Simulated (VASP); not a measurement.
# Au (Fm-3m) in VASP: notebook

The runs below take Au through single point, relaxation of cell and atoms, with LDA.

All numbers are computed with VASP 6.6.1; they aren't measurements. Logs are shortened: lines on timing, memory, paths and dates and some standing lists are left out, and cuts for length are marked.

### 1 The cell of the first run

Symmetry: Fm-3m, No. 225, cubic system. The conventional cell has a = 4.047 Å, b = 4.047 Å, c = 4.047 Å, α = 90.00°, β = 90.00°, γ = 90.00°. Au (site symmetry m-3m) has 12 Au at 2.86 Å within 3.8 Å.

### 2 Single point, LDA

The input, INCAR:

```
PREC = Accurate ; ENCUT = 520
EDIFF = 1E-6 ; ISMEAR = 0
SIGMA = 0.1 ; LREAL = F
LASPH = T ; NELM = 80
ALGO = Fast ; ISIF = 2
LWAVE = F ; LCHARG = F
NBANDS = 12
```

The input, KPOINTS:

```
Automatic mesh
0
Gamma
  34 34 34
```

The input, POSCAR:

```
Au
1.0
    0.0000000000      2.0236219591      2.0236219591
    2.0236219591      0.0000000000      2.0236219591
    2.0236219591      2.0236219591      0.0000000000
Au
1
Direct
    0.0000000000      0.0000000000      0.0000000000
```

Potentials or basis: VASP PAW LDA potentials, release 64 (Au).

On the command line:

```sh
> cat potpaw_LDA.64/Au/POTCAR > POTCAR
> mpirun -np 1 vasp_std > vasp.out
```

OUTCAR:

```text
PREC = Accurate
   ENCUT = 520
   EDIFF = 1E-6
   ISMEAR = 0
   LREAL = F
   LASPH = T
   NELM = 80
   ISIF = 2

 ion  position               nearest neighbor table
   1  0.000  0.000  0.000-

  LATTYP: Found a face centered cubic cell.
 ALAT       =     4.0472439182

  Lattice vectors:

 A1 = (   0.0000000000,   2.0236219591,   2.0236219591)
 A2 = (   2.0236219591,   0.0000000000,   2.0236219591)
 A3 = (   2.0236219591,   2.0236219591,   0.0000000000)

Analysis of symmetry for initial positions (statically):
=====================================================================
 Subroutine PRICEL returns:
 Original cell was already a primitive cell.

 Routine SETGRP: Setting up the symmetry group for a
 face centered cubic supercell.

 Subroutine GETGRP returns: Found 48 space group operations
 (whereof 48 operations were pure point group operations)
 out of a pool of 48 trial point group operations.

The static configuration has the point symmetry O_h .

Analysis of symmetry for dynamics (positions and initial velocities):
=====================================================================
 Subroutine PRICEL returns:
 Original cell was already a primitive cell.

 Routine SETGRP: Setting up the symmetry group for a
 face centered cubic supercell.

 Subroutine GETGRP returns: Found 48 space group operations
 (whereof 48 operations were pure point group operations)
 out of a pool of 48 trial point group operations.

The dynamic configuration has the point symmetry O_h .

 Subroutine INISYM returns: Found 48 space group operations
 (whereof 48 operations are pure point group operations),
 and found     1 'primitive' translations

----------------------------------------------------------------------------------------

                                     Primitive cell

  volume of cell :      16.5736

  direct lattice vectors                    reciprocal lattice vectors
     0.000000000  2.023621959  2.023621959    -0.247081723  0.247081723  0.247081723
     2.023621959  0.000000000  2.023621959     0.247081723 -0.247081723  0.247081723
     2.023621959  2.023621959  0.000000000     0.247081723  0.247081723 -0.247081723

  length of vectors
     2.861833620  2.861833620  2.861833620     0.427958098  0.427958098  0.427958098

  position of ions in fractional coordinates (direct lattice)
     0.000000000  0.000000000  0.000000000

  ion indices of the primitive-cell ions
   primitive index   ion index
                 1           1

----------------------------------------------------------------------------------------

 KPOINTS: Automatic mesh

Automatic generation of k-mesh.
 Grid dimensions read from file:
 generate k-points for:   34   34   34

 Generating k-lattice:

  Cartesian coordinates                     Fractional coordinates (reciprocal lattice)
    -0.007267109  0.007267109  0.007267109     0.029411765  0.000000000  0.000000000
     0.007267109 -0.007267109  0.007267109     0.000000000  0.029411765  0.000000000
     0.007267109  0.007267109 -0.007267109     0.000000000  0.000000000  0.029411765

  Length of vectors
     0.012587003  0.012587003  0.012587003

  Shift w.r.t. Gamma in fractional coordinates (k-lattice)
     0.000000000  0.000000000  0.000000000

 Subroutine IBZKPT returns following result:
 ===========================================

 Found   1059 irreducible k-points:

 Following reciprocal coordinates:
            Coordinates               Weight
  0.000000  0.000000  0.000000      1.000000
  0.029412  0.000000  0.000000      8.000000
  0.058824  0.000000  0.000000      8.000000
  0.088235  0.000000  0.000000      8.000000
  0.117647  0.000000  0.000000      8.000000
  0.147059  0.000000  0.000000      8.000000
[... 16 lines left out ...]
  0.147059  0.029412  0.000000     24.000000
  0.176471  0.029412  0.000000     24.000000
 [... further k-points ...]
   k-points           NKPTS =   1059   k-points in BZ     NKDIM =   1059   number of bands    NBANDS=     12
   number of dos      NEDOS =    301   number of ions     NIONS =      1
   total plane-waves  NPLWV =  13824
   dimension x,y,z NGX =    24 NGY =   24 NGZ =   24
   dimension x,y,z NGXF=    48 NGYF=   48 NGZF=   48
   ions per type =               1
   NGX,Y,Z   is equivalent  to a cutoff of  13.94, 13.94, 13.94 a.u.
   NGXF,Y,Z  is equivalent  to a cutoff of  27.88, 27.88, 27.88 a.u.
 SYSTEM =  unknown system
   PREC   = accura    normal or accurate (medium, high low for compatibility)
   ISTART =      0    job   : 0-new  1-cont  2-samecut
   ICHARG =      2    charge: 1-file 2-atom 10-const
   ISPIN  =      1    spin polarized calculation?
   LNONCOLLINEAR =      F non collinear calculations
   LSORBIT =      F    spin-orbit coupling
   LASPH  =      T    aspherical Exc in radial PAW
   ENCUT  =  520.0 eV  38.22 Ry    6.18 a.u.   5.32  5.32  5.32*2*pi/ulx,y,z
   NELM   =     80;   NELMIN=  2; NELMDL= -5     # of ELM steps
   EDIFF  = 0.1E-05   stopping-criterion for ELM
   LREAL  =      F    real-space projection
   EDIFFG = 0.1E-04   stopping-criterion for IOM
   NSW    =      0    number of steps for IOM
   IBRION =     -1    ionic relax: 0-MD 1-quasi-New 2-CG
   NFREE  =      0    steps in history (QN), initial steepest desc. (CG)
   ISIF   =      2    stress and relaxation
   ISYM   =      2    0-nonsym 1-usesym 2-fastsym
   POTIM  = 0.5000    time-step for ionic-motion
   TEBEG  =    0.0;   TEEND  =   0.0 temperature during run
   PSTRESS=    0.0 pullay stress
   NELECT =      11.0000    total number of electrons
   NUPDOWN=      -1.0000    fix difference up-down
   EMIN   =  10.00;   EMAX   =-10.00  energy-range for DOS
   EFERMI =   0.00;   METHOD = LEGACY
   ISMEAR =     0;   SIGMA  =   0.10  broadening in eV -4-tet -1-fermi 0-gaus
   EFERMI_NEDOS =   21; number of points for ismear=-14 and -15
   IALGO  =     68    algorithm
   IMIX   =      4    mixing-type and parameters
     AMIX     =   0.40;   BMIX     =  1.00
     AMIX_MAG =   1.60;   BMIX_MAG =  1.00
  volume/ion in A,a.u.               =      16.57       111.84
  Fermi-wavevector in a.u.,A,eV,Ry     =   1.428016  2.698559 27.745396  2.039229
  Thomas-Fermi vector in A             =   2.548123
   LORBIT       =      0    0 simple, 1 ext, 2 COOP (PROOUT), +10 PAW based schemes
   GGA     = CA    functional components
   LHFCALC =     F    Hartree Fock is set to
   AEXX    =    0.0000 exact exchange contribution
   IVDW    =     0    specifies the selected vdW correction
   LEPSILON=     F    determine dielectric tensor
   LRPA    =     F    only Hartree local field effects (RPA)
 non-spin polarized calculation
 RMM-DIIS sequential band-by-band and
 Gauss-broadening in eV      SIGMA  =   0.10
  energy-cutoff  :      520.00
  volume of cell :       16.57
 maximum number of plane-waves:       459
 NGX is ok and might be reduce to    24

 number of electron      10.9999999 magnetization

 Free energy of the ion-electron system (eV)
  ---------------------------------------------------
  ext. energy  EPLUGINS =         0.00000000
  ---------------------------------------------------
  free energy    TOTEN  =        -4.44618243 eV

  energy without entropy =       -4.44511237  energy(sigma->0) =       -4.44564740

 E-fermi :   9.7847     XC(G=0): -13.1451

 val. band max:        9.7803469664   @ k =   0.5000   0.2353   0.0882
 cond. band min:       9.8105472172   @ k =   0.5000   0.3235   0.1176
 fundamental gap:      0.0302002508
 Fermi energy:         9.7846778742

 k-point     1 :       0.0000    0.0000    0.0000
  band No.  band energies     occupation
      1      -0.4492      2.00000
      2       4.8983      2.00000
      3       4.8983      2.00000
      4       4.8983      2.00000
      5       6.5138      2.00000
      6       6.5138      2.00000
      7      24.2076      0.00000
      8      28.3229      0.00000
      9      28.3229      0.00000
     10      28.3229      0.00000
     11      33.4431      0.00000
     12      38.3371      0.00000

 k-point     2 :       0.0294    0.0000    0.0000
  band No.  band energies     occupation
      1      -0.4181      2.00000
      2       4.8874      2.00000
      3       4.9096      2.00000
      4       4.9096      2.00000
      5       6.5083      2.00000
      6       6.5083      2.00000
      7      24.2477      0.00000
      8      28.1082      0.00000
      9      28.3623      0.00000
     10      28.3623      0.00000
     11      33.6501      0.00000
     12      37.7831      0.00000

 k-point     3 :       0.0588    0.0000    0.0000
  band No.  band energies     occupation
      1      -0.3251      2.00000
      2       4.8559      2.00000
      3       4.9423      2.00000
      4       4.9423      2.00000
      5       6.4932      2.00000
      6       6.4932      2.00000
      7      24.3631      0.00000
      8      27.5512      0.00000
      9      28.4789      0.00000
     10      28.4789      0.00000
     11      34.1199      0.00000
     12      36.8045      0.00000

 k-point     4 :       0.0882    0.0000    0.0000
  band No.  band energies     occupation
      1      -0.1725      2.00000
      2       4.8079      2.00000
      3       4.9930      2.00000
      4       4.9930      2.00000
      5       6.4725      2.00000
      6       6.4725      2.00000
      7      24.5363      0.00000
      8      26.8006      0.00000
      9      28.6677      0.00000
     10      28.6677      0.00000
     11      34.3103      0.00000
     12      36.3694      0.00000

 k-point     5 :       0.1176    0.0000    0.0000
  band No.  band energies     occupation
      1       0.0359      2.00000
      2       4.7505      2.00000
      3       5.0550      2.00000
      4       5.0550      2.00000
      5       6.4534      2.00000
      6       6.4534      2.00000
      7      24.7166      0.00000
      8      25.9755      0.00000
      9      28.9195      0.00000
     10      28.9195      0.00000
     11      33.7020      0.00000
     12      36.0470      0.00000
[... 228 lines left out ...]
      1      -0.2024      2.00000
      2       4.8023      2.00000
      3       4.9879      2.00000
      4       4.9953      2.00000
      5       6.4246      2.00000
      6       6.5252      2.00000
      7      24.5094      0.00000
      8      27.0598      0.00000
      9      28.4176      0.00000
     10      28.6690      0.00000
     11      34.4560      0.00000
     12      36.3136      0.00000

 k-point    22 :       0.1176    0.0294    0.0000
  band No.  band energies     occupation
      1      -0.0123      2.00000
      2       4.7466      2.00000
      3       5.0461      2.00000
      4       5.0560      2.00000
      5       6.3881      2.00000
      6       6.5213      2.00000
      7      24.6976      0.00000
      8      26.2538      0.00000
      9      28.5675      0.00000
     10      28.9712      0.00000
     11      33.9657      0.00000
     12      35.8783      0.00000

 k-point    23 :       0.1471    0.0294    0.0000
  band No.  band energies     occupation
      1       0.2295      2.00000
      2       4.6876      2.00000
      3       5.1108      2.00000
      4       5.1204      2.00000
      5       6.3612      2.00000
      6       6.5253      2.00000
      7      24.7601      0.00000
      8      25.5119      0.00000
      9      28.7603      0.00000
     10      29.3326      0.00000
     11      33.0933      0.00000
     12      35.1553      0.00000

 k-point    24 :       0.1765    0.0294    0.0000
  band No.  band energies     occupation
      1       0.5148      2.00000
      2       4.6374      2.00000
      3       5.1695      2.00000
      4       5.1774      2.00000
      5       6.3577      2.00000
      6       6.5485      2.00000
      7      24.1240      0.00000
      8      25.3837      0.00000
      9      28.9688      0.00000
     10      29.7400      0.00000
     11      32.2862      0.00000
     12      34.4639      0.00000

 [... further k-points ...]

------------------------ aborting loop because EDIFF is reached ----------------------------------------

  FORCE on cell =-STRESS in cart. coord.  units (eV):
  Direction    XX          YY          ZZ          XY          YZ          ZX
  --------------------------------------------------------------------------------------
  -------------------------------------------------------------------------------------
  Total        0.0558414      0.0558414      0.0558414      0.0000000      0.0000000      0.0000000
  in kB        5.3981980      5.3981980      5.3981980      0.0000000      0.0000000      0.0000000
  external PRESSURE =       5.3981980 kB  Pullay stress =       0.0000000 kB

 VOLUME and BASIS-vectors are now :
 -----------------------------------------------------------------------------
  energy-cutoff  :      520.00
  volume of cell :       16.57
      direct lattice vectors                 reciprocal lattice vectors
     0.000000000  2.023621959  2.023621959    -0.247081723  0.247081723  0.247081723
     2.023621959  0.000000000  2.023621959     0.247081723 -0.247081723  0.247081723
     2.023621959  2.023621959  0.000000000     0.247081723  0.247081723 -0.247081723

 POSITION                                       TOTAL-FORCE (eV/Angst)
 -----------------------------------------------------------------------------------
      0.00000      0.00000      0.00000        -0.000000      0.000000      0.000000
 -----------------------------------------------------------------------------------
    total drift:                               -0.000000     -0.000000     -0.000000

  FREE ENERGIE OF THE ION-ELECTRON SYSTEM (eV)
  ---------------------------------------------------
  free  energy   TOTEN  =        -4.4461824282 eV

  energy  without entropy=       -4.4451123664  energy(sigma->0) =       -4.44564740
```

Run time: 93 s. Hardware: 1 thread of AMD EPYC 9R45 (Zen 5), shared host; peak memory 0.27 GiB.

Results:

```
Free energy            : -4.4462 eV
Pressure               : 0.5 GPa
Band gap on the k mesh : zero (an odd number of electrons rules out a gap without spin polarisation)
```

Caveat: spin-orbit coupling is left out, which moves the levels of the heavy elements.

### 3 Relaxation of cell and atoms, LDA

This run uses another cell than the first one, of 16.98 Å³/atom.

The input, INCAR:

```
PREC     = Accurate       # precision mode
ENCUT    = 600            # plane-wave cutoff, eV
EDIFF    = 1E-7           # SCF threshold, eV
ISMEAR   = 0              # smearing method
SIGMA    = 0.1            # smearing width, eV
LREAL    = False          # projectors in reciprocal space
LASPH    = True           # aspherical terms in the spheres
NELM     = 100            # most SCF steps
ALGO     = Fast           # electronic algorithm
ISIF     = 3              # what is computed and relaxed
LWAVE    = False          # write WAVECAR
LCHARG   = False          # write CHGCAR
GGA      = CA             # functional
IBRION   = 2              # ionic algorithm
NSW      = 80             # ionic steps
EDIFFG   = -0.003         # ionic threshold
```

The input, KPOINTS:

```
regular mesh
0
Gamma
  34 34 34
```

The input, POSCAR:

```
Au
1.0
    0.0000000000      2.0400000000      2.0400000000
    2.0400000000      0.0000000000      2.0400000000
    2.0400000000      2.0400000000      0.0000000000
Au
1
Direct
    0.0000000000      0.0000000000      0.0000000000
```

Potentials or basis: VASP PAW LDA potentials, release 64 (Au).

On the command line:

```sh
> cat potpaw_LDA.64/Au/POTCAR > POTCAR
> mpirun -np 1 vasp_std > vasp.out
```

Run time: 3.9 min. Hardware: 1 thread of AMD EPYC 9R45 (Zen 5), shared host; peak memory 0.31 GiB.

It converged, with:

- Free energy: -4.4463 eV
- Relaxed volume: 16.62 Å³/atom
- Relaxed cell: a = 2.865 Å, b = 2.865 Å, c = 2.865 Å, α = 60.00°, β = 60.00°, γ = 60.00°
- Space group after relaxing (to 0.1 Å): Fm-3m (No. 225)
- Energy gained by relaxing: 4.4 meV/atom
- Ionic steps: 4
- Pressure after relaxing: 0.0 GPa
- Band gap on the k mesh: zero (an odd number of electrons rules out a gap without spin polarisation)

The path:
```
step  energy change (eV)  largest force (eV/Å)  pressure (GPa)  volume (Å³)
   1              0.0000                0.0000           -3.84        16.98
   2              0.0112                0.0000            8.25        16.00
   3             -0.0044                0.0000           -0.08        16.63
   4             -0.0044                0.0000            0.00        16.62
```

Final structure:
```
Au
1.0
     0.00000    2.02564    2.02564
     2.02564    0.00000    2.02564
     2.02564    2.02564    0.00000
Au
1
Direct
  0.00000 0.00000 0.00000
```

Levels at points of the mesh, in eV from the Fermi level:
```tsv
k point	band 2	band 3	band 4	band 5	band 6	band 7	band 8	band 9
(0.00, 0.00, 0.00)	-4.87	-4.87	-4.87	-3.26	-3.26	14.43	18.53	18.53
(0.50, 0.00, 0.00)	-4.90	-4.90	-2.00	-2.00	-1.14	3.16	13.89	17.18
(0.50, 0.50, 0.00)	-7.02	-2.04	-1.66	-1.66	0.87	5.93	9.97	9.97
```

Caveat: spin-orbit coupling is left out, which moves the levels of the heavy elements.

The gap in the log of VASP goes by the Fermi energy; the results here count the filled bands.